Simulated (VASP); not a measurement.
# Ti16Si32H (a cell with a defect): single point with PBE

System: Ti16Si32H (a cell with a defect).

```xyz
49
Lattice="4.8081 8.2722 0.0000 4.8081 -8.2722 0.0000 -4.8081 0.0000 -8.5560" Properties=species:S:1:pos:R:3 pbc="T T T"
Ti    2.4038   -0.0327    0.0181
Ti    1.2033    2.0676   -2.1336
Ti   -0.0092    0.0002   -4.2625
Ti   -1.2002    2.0650   -6.4133
Ti    4.7988   -4.1621    0.0182
Ti    3.6097   -2.0548   -2.1490
Ti    2.3557   -4.1897   -4.2594
Ti    1.2191   -2.0800   -6.4225
Ti    4.8045    4.1113    0.0282
Ti    3.6042    6.2032   -2.1307
Ti    2.3984    4.1288   -4.2555
Ti    1.2243    6.1973   -6.4338
Ti    7.2095   -0.0335    0.0203
Ti    6.0094    2.0692   -2.1300
Ti    4.7948   -0.0128   -4.2569
Ti    3.6140    2.0666   -6.4196
Si    2.3979    2.6733    0.0140
Si    2.4230   -2.7200    0.0069
Si    1.1771   -3.5093   -2.1218
Si    1.1872   -0.6576   -2.1212
Si   -0.0104    2.7041   -4.2712
Si    0.0004   -2.7068   -4.2680
Si   -1.2057   -3.5152   -6.4139
Si   -1.1740   -0.6418   -6.4243
Si    4.8118   -1.4420    0.0098
Si    4.8154   -6.8527    0.0136
Si    3.6006   -7.6417   -2.1255
Si    3.5841   -4.8391   -2.1075
Si    2.3392   -1.3482   -4.2773
Si    2.3951   -6.8587   -4.2660
Si    1.1942   -7.6554   -6.4112
Si    1.2109   -4.7881   -6.4343
Si    4.7944    6.8288    0.0145
Si    4.8081    1.4092    0.0157
Si    3.5931    0.6357   -2.1297
Si    3.6067    3.4865   -2.1264
Si    2.4644    6.8861   -4.2865
Si    2.3976    1.4355   -4.2638
Si    1.1948    0.6209   -6.4181
Si    1.2154    3.4870   -6.4026
Si    7.1923    2.6717    0.0273
Si    7.2313   -2.7177    0.0232
Si    6.0209   -3.5333   -2.1082
Si    6.0205   -0.6408   -2.1336
Si    4.7872    2.6940   -4.2543
Si    5.0386   -2.6138   -4.2347
Si    3.6119   -3.5073   -6.3931
Si    3.6181   -0.6528   -6.4133
H     3.5424   -3.0863   -3.6073
```

```json
{
  "Program": "VASP 6.6.1",
  "Task": "single point",
  "Functional": "PBE",
  "Potentials or basis": "VASP PAW PBE potentials, release 64 (Ti_sv, Si, H)",
  "Cutoff": "520 eV",
  "k mesh": "1 × 1 × 1",
  "Occupations": "methfessel-paxton, width 0.1 eV",
  "Spin": "no spin polarisation",
  "Dipole correction": "no",
  "Further INCAR settings": "LREAL = Auto; ALGO = Normal; EDIFF = 1e-07; NBANDS = 190"
}
```

```yaml
Pressure: -0.6 GPa
Largest_force: 0.027 eV/Å
Band_gap_on_the_k_mesh: zero (an odd number of electrons rules out a gap without spin polarisation)
```

Forces in eV/Å, atoms in the order of the input:
```
Ti  -0.015 -0.002  0.004
Ti  -0.001 -0.001  0.003
Ti   0.013 -0.007 -0.001
Ti   0.011 -0.004  0.011
Ti   0.005 -0.005  0.009
Ti   0.010  0.018  0.006
Ti  -0.014 -0.010 -0.015
Ti  -0.003 -0.008 -0.007
Ti  -0.008  0.004  0.002
Ti  -0.005 -0.002  0.005
Ti  -0.025  0.003 -0.004
Ti  -0.013  0.005 -0.005
Ti  -0.009 -0.002 -0.002
Ti  -0.006 -0.005  0.012
Ti  -0.015  0.001  0.005
Ti   0.020  0.000 -0.006
Si  -0.005  0.007 -0.001
Si  -0.001 -0.008  0.003
Si   0.006 -0.009  0.001
Si   0.002  0.000 -0.004
Si   0.005 -0.011  0.003
Si   0.003  0.010 -0.001
Si   0.001  0.011 -0.007
Si   0.002 -0.005 -0.004
Si   0.000 -0.006 -0.001
Si  -0.003  0.005  0.005
Si  -0.003  0.003  0.001
Si   0.006 -0.009 -0.001
Si  -0.004  0.007  0.002
Si   0.004  0.001 -0.003
Si   0.002  0.003 -0.002
Si   0.004  0.010 -0.001
Si   0.002 -0.009 -0.002
Si  -0.001  0.004  0.005
Si   0.002  0.002  0.000
Si   0.001 -0.010  0.001
Si   0.005  0.002  0.001
Si   0.007  0.004 -0.002
Si   0.004  0.004 -0.003
Si  -0.001  0.003 -0.001
Si  -0.006  0.009  0.002
Si   0.001 -0.008  0.003
Si  -0.003 -0.001 -0.004
Si   0.002  0.000 -0.002
Si  -0.001 -0.006  0.004
Si   0.023  0.010  0.009
Si   0.003  0.010 -0.006
Si   0.003 -0.008  0.000
H   -0.003 -0.001 -0.013
```

Stress tensor (GPa, compression positive):
```
 0.75  0.46  0.04
 0.46 -1.45 -0.16
 0.04 -0.16 -1.09
```

Levels at points of the mesh, in eV from the Fermi level:
| k point | band 156 | band 157 | band 158 | band 159 | band 160 | band 161 | band 162 | band 163 | band 164 | band 165 |
| --- | --- | --- | --- | --- | --- | --- | --- | --- | --- | --- |
| (0.00, 0.00, 0.00) | -0.37 | -0.37 | -0.12 | -0.12 | -0.07 | 0.00 | 0.54 | 0.57 | 0.65 | 0.73 |

It took 3.5 min on 1 thread of AMD EPYC 9R45 96-Core Processor (Zen 5) (shared host), peak memory 0.76 GiB.

Caveat: the k points lie up to 0.84 Å⁻¹ apart, too coarse for converged energies and pressures of a metal; an odd number of electrons without spin polarisation forces a metal; a magnetic or distorted state may lie lower.
